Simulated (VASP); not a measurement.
Here is a VASP 6.6.1 calculation.

The input INCAR:

```
SYSTEM = ScGa3N2
  PREC = Accurate
  ENCUT = 600
  EDIFF = 1E-6
  ISMEAR = 0
  SIGMA = 0.15
  LREAL = .False.
  LASPH = .True.
  NELM = 120
  ALGO = Normal
  ISIF = 2
  LWAVE = .False.
  LCHARG = .False.
  GGA = PE
  NBANDS = 39
  GGA_COMPAT = .False.
```

The input KPOINTS:

```
Automatic mesh
0
Gamma
  3 3 2
  0 0 0
```

POSCAR

```
ScGa3N2
1.0
    3.7077039876      0.0000000000      0.0000000000
    0.0000000000      3.7077039876      0.0000000000
    0.0000000000      0.0000000000      8.4626641394
Sc Ga N
1 3 2
Direct
    0.0000000000      0.0000000000      0.5000000000
    0.5000000000      0.5000000000      0.2111559872
    0.5000000000      0.5000000000      0.7888440128
    0.5000000000      0.5000000000      0.5000000000
    0.0000000000      0.0000000000      0.0000000000
    0.5000000000      0.5000000000      0.0000000000
```

Potentials or basis: VASP PAW PBE potentials, release 64 (Sc_sv, Ga_d, N).

The run is started by

```bash
$ cat potpaw_PBE.64/Sc_sv/POTCAR potpaw_PBE.64/Ga_d/POTCAR potpaw_PBE.64/N/POTCAR > POTCAR
$ mpirun -np 1 vasp_std > vasp.out
```

What does it give for the band gap on the k mesh?

Zero (bands 30 and 31 overlap by 1.05 eV).

What does it give for the largest force?

0.019 eV/Å.

Forces on the atoms (eV/Å):
```
Sc   0.000  0.000  0.000
Ga   0.000  0.000 -0.019
Ga   0.000  0.000  0.019
Ga   0.000  0.000  0.000
N    0.000  0.000  0.000
N    0.000  0.000  0.000
```

Caveat: the k points lie up to 0.56 Å⁻¹ apart, too coarse for converged energies and pressures of a metal.

The PBE single point behind this (6 atoms in its input) needed 75 s of wall time on one MPI rank of Intel Xeon 8481C. The host was shared with other jobs.
